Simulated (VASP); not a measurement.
# Sb2O in VASP: a series of runs

The runs below take Sb2O through single point, with PBE.

Everything below comes from runs of VASP 6.6.1. Logs are shortened: lines on timing, memory, paths and dates and some standing lists are left out, and cuts for length are marked.

### Step 1. The cell of the first run

The typed cell holds 6 atoms: a = 4.457 Å, b = 4.333 Å, c = 8.003 Å, α = 90.00°, β = 90.00°, γ = 90.00°.

The cell was generated, and may not be a known phase.

### Step 2. Single point, PBE

Input file INCAR:

```
SYSTEM = Sb2O
PREC = Accurate
ENCUT = 600
EDIFF = 1E-6
ISMEAR = 0
SIGMA = 0.2
LREAL = .FALSE.
LASPH = .TRUE.
NELM = 120
ALGO = Normal
ISIF = 2
LWAVE = .FALSE.
LCHARG = .TRUE.
GGA = PE
LELF = .TRUE.
LVHAR = .TRUE.
NBANDS = 25
GGA_COMPAT = .FALSE.
```

Input file KPOINTS:

```
regular mesh
0
G
  4 3 3
  0 0 0
```

Input file POSCAR:

```
Sb2O
1.0
    4.4570055853      0.0000000000      0.0000000000
    0.0000000000      4.3333486962      0.0000000000
    0.0000000000      0.0000000000      8.0028797468
Sb O
4 2
Direct
    0.0000000000      0.5000000000      0.5031847831
    0.5000000000      0.0000000000      0.4968152169
    0.0000000000      0.5000000000     -0.0029380730
    0.5000000000      0.0000000000      1.0029380730
    0.0000000000      0.5000000000      0.7501593105
    0.5000000000      0.0000000000      0.2498406895
```

Potentials or basis: VASP PAW PBE potentials, release 64 (Sb, O).

Run with:

```sh
cat potpaw_PBE.64/Sb/POTCAR potpaw_PBE.64/O/POTCAR > POTCAR
mpirun -np 1 vasp_std > vasp.out
```

OUTCAR:

```text
SYSTEM = Sb2O
   PREC = Accurate
   ENCUT = 600
   EDIFF = 1E-6
   ISMEAR = 0
   LREAL = .FALSE.
   LASPH = .TRUE.
   NELM = 120
   ISIF = 2
   GGA = PE

 ion  position               nearest neighbor table
   1  0.000  0.500  0.503-   5 1.98   2 3.11   2 3.11   2 3.11   2 3.11
   2  0.500  0.000  0.497-   6 1.98   1 3.11   1 3.11   1 3.11   1 3.11
   3  0.000  0.500  0.997-   5 1.98   4 3.11   4 3.11   4 3.11   4 3.11
   4  0.500  0.000  0.003-   6 1.98   3 3.11   3 3.11   3 3.11   3 3.11
   5  0.000  0.500  0.750-   3 1.98   1 1.98
   6  0.500  0.000  0.250-   4 1.98   2 1.98

  LATTYP: Found a simple orthorhombic cell.
 ALAT       =     4.3333486962
 B/A-ratio  =     1.0285361040
 C/A-ratio  =     1.8468118556

  Lattice vectors:

 A1 = (   0.0000000000,  -4.3333486962,   0.0000000000)
 A2 = (   4.4570055853,   0.0000000000,   0.0000000000)
 A3 = (   0.0000000000,   0.0000000000,   8.0028797468)

Analysis of symmetry for initial positions (statically):
=====================================================================
 Subroutine PRICEL returns:
 Original cell was already a primitive cell.

 Routine SETGRP: Setting up the symmetry group for a
 simple orthorhombic supercell.

 Subroutine GETGRP returns: Found  8 space group operations
 (whereof  4 operations were pure point group operations)
 out of a pool of  8 trial point group operations.

The static configuration has the point symmetry C_2v.
 The point group associated with its full space group is D_2h.

Analysis of symmetry for dynamics (positions and initial velocities):
=====================================================================
 Subroutine PRICEL returns:
 Original cell was already a primitive cell.

 Routine SETGRP: Setting up the symmetry group for a
 simple orthorhombic supercell.

 Subroutine GETGRP returns: Found  8 space group operations
 (whereof  4 operations were pure point group operations)
 out of a pool of  8 trial point group operations.

The dynamic configuration has the point symmetry C_2v.
 The point group associated with its full space group is D_2h.

 Subroutine INISYM returns: Found  8 space group operations
 (whereof  4 operations are pure point group operations),
 and found     1 'primitive' translations

----------------------------------------------------------------------------------------

                                     Primitive cell

  volume of cell :     154.5657

  direct lattice vectors                    reciprocal lattice vectors
     4.457005585  0.000000000  0.000000000     0.224365884  0.000000000  0.000000000
     0.000000000  4.333348696  0.000000000     0.000000000  0.230768413  0.000000000
     0.000000000  0.000000000  8.002879747     0.000000000  0.000000000  0.124955020

  length of vectors
     4.457005585  4.333348696  8.002879747     0.224365884  0.230768413  0.124955020

  position of ions in fractional coordinates (direct lattice)
     0.000000000  0.500000000  0.503184783
     0.500000000  0.000000000  0.496815217
     0.000000000  0.500000000  0.997061927
     0.500000000  0.000000000  0.002938073
     0.000000000  0.500000000  0.750159311
     0.500000000  0.000000000  0.249840689

  ion indices of the primitive-cell ions
   primitive index   ion index
                 1           1
                 2           2
                 3           3
                 4           4
                 5           5
                 6           6

----------------------------------------------------------------------------------------

 KPOINTS: regular mesh

Automatic generation of k-mesh.
 Grid dimensions read from file:
 generate k-points for:    4    3    3

 Generating k-lattice:

  Cartesian coordinates                     Fractional coordinates (reciprocal lattice)
     0.056091471  0.000000000  0.000000000     0.250000000  0.000000000  0.000000000
     0.000000000  0.076922804  0.000000000     0.000000000  0.333333333  0.000000000
     0.000000000  0.000000000  0.041651673     0.000000000  0.000000000  0.333333333

  Length of vectors
     0.056091471  0.076922804  0.041651673

  Shift w.r.t. Gamma in fractional coordinates (k-lattice)
     0.000000000  0.000000000  0.000000000

 Subroutine IBZKPT returns following result:
 ===========================================

 Found     12 irreducible k-points:

 Following reciprocal coordinates:
            Coordinates               Weight
  0.000000  0.000000  0.000000      1.000000
  0.250000  0.000000  0.000000      2.000000
  0.500000  0.000000  0.000000      1.000000
  0.000000  0.333333  0.000000      2.000000
  0.250000  0.333333  0.000000      4.000000
  0.500000  0.333333  0.000000      2.000000
  0.000000  0.000000  0.333333      2.000000
  0.250000  0.000000  0.333333      4.000000
  0.500000  0.000000  0.333333      2.000000
  0.000000  0.333333  0.333333      4.000000
  0.250000  0.333333  0.333333      8.000000
  0.500000  0.333333  0.333333      4.000000
   k-points           NKPTS =     12   k-points in BZ     NKDIM =     12   number of bands    NBANDS=     25
   number of dos      NEDOS =    301   number of ions     NIONS =      6
   total plane-waves  NPLWV =  82944
   dimension x,y,z NGX =    36 NGY =   36 NGZ =   64
   dimension x,y,z NGXF=    72 NGYF=   72 NGZF=  128
   ions per type =               4   2
   NGX,Y,Z   is equivalent  to a cutoff of  13.43, 13.81, 13.29 a.u.
   NGXF,Y,Z  is equivalent  to a cutoff of  26.86, 27.62, 26.59 a.u.
 SYSTEM =  Sb2O
   PREC   = accura    normal or accurate (medium, high low for compatibility)
   ISTART =      0    job   : 0-new  1-cont  2-samecut
   ICHARG =      2    charge: 1-file 2-atom 10-const
   ISPIN  =      1    spin polarized calculation?
   LNONCOLLINEAR =      F non collinear calculations
   LSORBIT =      F    spin-orbit coupling
   LASPH  =      T    aspherical Exc in radial PAW
   ENCUT  =  600.0 eV  44.10 Ry    6.64 a.u.   8.90  8.65 15.98*2*pi/ulx,y,z
   NELM   =    120;   NELMIN=  2; NELMDL= -5     # of ELM steps
   EDIFF  = 0.1E-05   stopping-criterion for ELM
   LREAL  =      F    real-space projection
   EDIFFG = 0.1E-04   stopping-criterion for IOM
   NSW    =      0    number of steps for IOM
   IBRION =     -1    ionic relax: 0-MD 1-quasi-New 2-CG
   NFREE  =      0    steps in history (QN), initial steepest desc. (CG)
   ISIF   =      2    stress and relaxation
   ISYM   =      2    0-nonsym 1-usesym 2-fastsym
   POTIM  = 0.5000    time-step for ionic-motion
   TEBEG  =    0.0;   TEEND  =   0.0 temperature during run
   PSTRESS=    0.0 pullay stress
   NELECT =      32.0000    total number of electrons
   NUPDOWN=      -1.0000    fix difference up-down
   EMIN   =  10.00;   EMAX   =-10.00  energy-range for DOS
   EFERMI =   0.00;   METHOD = LEGACY
   ISMEAR =     0;   SIGMA  =   0.20  broadening in eV -4-tet -1-fermi 0-gaus
   EFERMI_NEDOS =   21; number of points for ismear=-14 and -15
   IALGO  =     38    algorithm
   IMIX   =      4    mixing-type and parameters
     AMIX     =   0.40;   BMIX     =  1.00
     AMIX_MAG =   1.60;   BMIX_MAG =  1.00
  volume/ion in A,a.u.               =      25.76       173.84
  Fermi-wavevector in a.u.,A,eV,Ry     =   0.968472  1.830147 12.761425  0.937938
  Thomas-Fermi vector in A             =   2.098444
   LORBIT       =      0    0 simple, 1 ext, 2 COOP (PROOUT), +10 PAW based schemes
   GGA     = PE    functional components
   LHFCALC =     F    Hartree Fock is set to
   AEXX    =    0.0000 exact exchange contribution
   IVDW    =     0    specifies the selected vdW correction
   LEPSILON=     F    determine dielectric tensor
   LRPA    =     F    only Hartree local field effects (RPA)
 non-spin polarized calculation
 Gauss-broadening in eV      SIGMA  =   0.20
  energy-cutoff  :      600.00
  volume of cell :      154.57
 maximum number of plane-waves:      5175
 NGX is ok and might be reduce to    36

 number of electron      31.9999992 magnetization

 Free energy of the ion-electron system (eV)
  ---------------------------------------------------
  ext. energy  EPLUGINS =         0.00000000
  ---------------------------------------------------
  free energy    TOTEN  =       -29.08612826 eV

  energy without entropy =      -29.05590737  energy(sigma->0) =      -29.07101781

 E-fermi :   5.2524     XC(G=0):  -8.9435

 val. band max:        5.1929171408   @ k =   0.2500   0.3333   0.0000
 cond. band min:       5.3400100415   @ k =   0.5000   0.0000   0.3333
 fundamental gap:      0.1470929007
 Fermi energy:         5.2523849873

 k-point     1 :       0.0000    0.0000    0.0000
  band No.  band energies     occupation
      1     -13.7115      2.00000
      2     -13.5706      2.00000
      3      -6.5747      2.00000
      4      -5.0009      2.00000
      5      -3.4946      2.00000
      6      -0.3878      2.00000
[... 17 lines left out ...]
     24       9.6476      0.00000
     25       9.7028      0.00000

 k-point     2 :       0.2500    0.0000    0.0000
  band No.  band energies     occupation
      1     -13.6809      2.00000
      2     -13.5813      2.00000
      3      -6.2048      2.00000
      4      -4.6501      2.00000
      5      -4.0130      2.00000
      6      -1.9030      2.00000
[... 17 lines left out ...]
     24       9.8516      0.00000
     25      10.7133      0.00000

 k-point     3 :       0.5000    0.0000    0.0000
  band No.  band energies     occupation
      1     -13.6211      2.00000
      2     -13.6211      2.00000
      3      -5.1988      2.00000
      4      -5.1988      2.00000
      5      -3.5903      2.00000
      6      -3.5903      2.00000
[... 216 lines left out ...]
 k-point    11 :       0.2500    0.3333    0.3333
  band No.  band energies     occupation
      1     -13.6267      2.00000
      2     -13.6019      2.00000
      3      -5.4726      2.00000
      4      -5.0388      2.00000
      5      -3.0834      2.00000
      6      -2.3359      2.00000
[... 17 lines left out ...]
     24      10.5639      0.00000
     25      11.6350      0.00000

 k-point    12 :       0.5000    0.3333    0.3333
  band No.  band energies     occupation
      1     -13.6056      2.00000
      2     -13.6056      2.00000
      3      -4.9823      2.00000
      4      -4.9823      2.00000
      5      -2.7339      2.00000
      6      -2.7339      2.00000
[... 17 lines left out ...]
     24      10.8561      0.00000
     25      11.7484      0.00000

------------------------ aborting loop because EDIFF is reached ----------------------------------------

  FORCE on cell =-STRESS in cart. coord.  units (eV):
  Direction    XX          YY          ZZ          XY          YZ          ZX
  --------------------------------------------------------------------------------------
  -------------------------------------------------------------------------------------
  Total       -0.2212338      0.0170848      0.8638174      0.0000000      0.0000000      0.0000000
  in kB       -2.2932373      0.1770953      8.9540480      0.0000000      0.0000000      0.0000000
  external PRESSURE =       2.2793020 kB  Pullay stress =       0.0000000 kB

 VOLUME and BASIS-vectors are now :
 -----------------------------------------------------------------------------
  energy-cutoff  :      600.00
  volume of cell :      154.57
      direct lattice vectors                 reciprocal lattice vectors
     4.457005585  0.000000000  0.000000000     0.224365884  0.000000000  0.000000000
     0.000000000  4.333348696  0.000000000     0.000000000  0.230768413  0.000000000
     0.000000000  0.000000000  8.002879747     0.000000000  0.000000000  0.124955020

 POSITION                                       TOTAL-FORCE (eV/Angst)
 -----------------------------------------------------------------------------------
      0.00000      2.16667      4.02693         0.000000      0.000000     -0.111532
      2.22850      0.00000      3.97595         0.000000      0.000000      0.111532
      0.00000      2.16667      7.97937         0.000000      0.000000      0.117380
      2.22850      0.00000      0.02351         0.000000      0.000000     -0.117380
      0.00000      2.16667      6.00343         0.000000      0.000000     -0.015114
      2.22850      0.00000      1.99944         0.000000      0.000000      0.015114
 -----------------------------------------------------------------------------------
    total drift:                                0.000000      0.000000     -0.000000

  FREE ENERGIE OF THE ION-ELECTRON SYSTEM (eV)
  ---------------------------------------------------
  free  energy   TOTEN  =       -29.0861282580 eV

  energy  without entropy=      -29.0559073681  energy(sigma->0) =      -29.07101781
```

It took 34 s on 1 thread of Intel Xeon 8481C, shared host; peak memory 0.27 GiB.

Results:

```
Free energy            : -29.0861 eV
Pressure               : 0.2 GPa
Largest force          : 0.117 eV/Å
Band gap on the k mesh : zero (bands 16 and 17 overlap by 0.70 eV)
```

Forces on the atoms (eV/Å):
```
Sb   0.000  0.000 -0.112
Sb   0.000  0.000  0.112
Sb   0.000  0.000  0.117
Sb   0.000  0.000 -0.117
O    0.000  0.000 -0.015
O    0.000  0.000  0.015
```

Caveat: the k points lie up to 0.48 Å⁻¹ apart, too coarse for converged energies and pressures of a metal; spin-orbit coupling is left out, which moves the levels of the heavy elements.

### Step 3. Single point, PBE

Input file INCAR:

```
PREC = Accurate
ENCUT = 600
EDIFF = 1E-6
ISMEAR = 0
SIGMA = 0.2
LREAL = F
LASPH = T
NELM = 120
ALGO = Normal
ISIF = 2
LWAVE = F
LCHARG = T
GGA = PE
LELF = T
LVHAR = T
NBANDS = 15
GGA_COMPAT = F
```

Input file KPOINTS:

```
regular mesh
0
Gamma
  6 6 6
```

Input file POSCAR:

```
Sb2O
1.0
   -2.2026569653      2.2026569653      3.9962490261
    2.2026569653     -2.2026569653      3.9962490261
    2.2026569653      2.2026569653     -3.9962490261
Sb O
2 1
Direct
    0.2524654917      0.2524654917      0.0000000000
    0.7475345083      0.7475345083      0.0000000000
    0.5000000000      0.5000000000      0.0000000000
```

Potentials or basis: VASP PAW PBE potentials, release 64 (Sb, O).

Run with:

```sh
cat potpaw_PBE.64/Sb/POTCAR potpaw_PBE.64/O/POTCAR > POTCAR
mpirun -np 1 vasp_std > vasp.out
```

Run time: 33 s. Hardware: 1 thread of Intel Xeon 8481C, shared host; peak memory 0.26 GiB.

It converged, with:

```yaml
Free_energy: -14.4828 eV
Pressure: 0.1 GPa
Largest_force: 0.087 eV/Å
Band_gap_on_the_k_mesh: zero (bands 8 and 9 overlap by 0.82 eV)
```

Forces in eV/Å, atoms in the order of the input:
```
Sb   0.000  0.000 -0.087
Sb   0.000  0.000  0.087
O    0.000  0.000  0.000
```

Stress tensor (GPa, compression positive):
```
-0.15  0.00  0.00
 0.00 -0.15  0.00
 0.00  0.00  0.46
```

Levels at points of the mesh, in eV from the Fermi level:
| k point | band 4 | band 5 | band 6 | band 7 | band 8 | band 9 | band 10 | band 11 | band 12 | band 13 |
| --- | --- | --- | --- | --- | --- | --- | --- | --- | --- | --- |
| (0.00, 0.00, 0.00) | -3.35 | -3.24 | -3.24 | -2.29 | -2.29 | 2.20 | 4.03 | 4.41 | 4.45 | 4.45 |
| (0.50, 0.00, 0.00) | -5.55 | -3.58 | -2.95 | -0.33 | 0.23 | 0.43 | 0.85 | 2.58 | 4.07 | 7.31 |
| (0.50, 0.50, 0.00) | -5.59 | -4.18 | -4.13 | -3.46 | -1.45 | 1.09 | 4.75 | 5.66 | 6.24 | 7.42 |
| (0.50, 0.50, 0.50) | -4.54 | -4.37 | -4.37 | -0.61 | -0.61 | -0.59 | 3.08 | 4.39 | 4.39 | 6.93 |

Caveat: spin-orbit coupling is left out, which moves the levels of the heavy elements.

The gap in the log of VASP goes by the Fermi energy; the results here count the filled bands.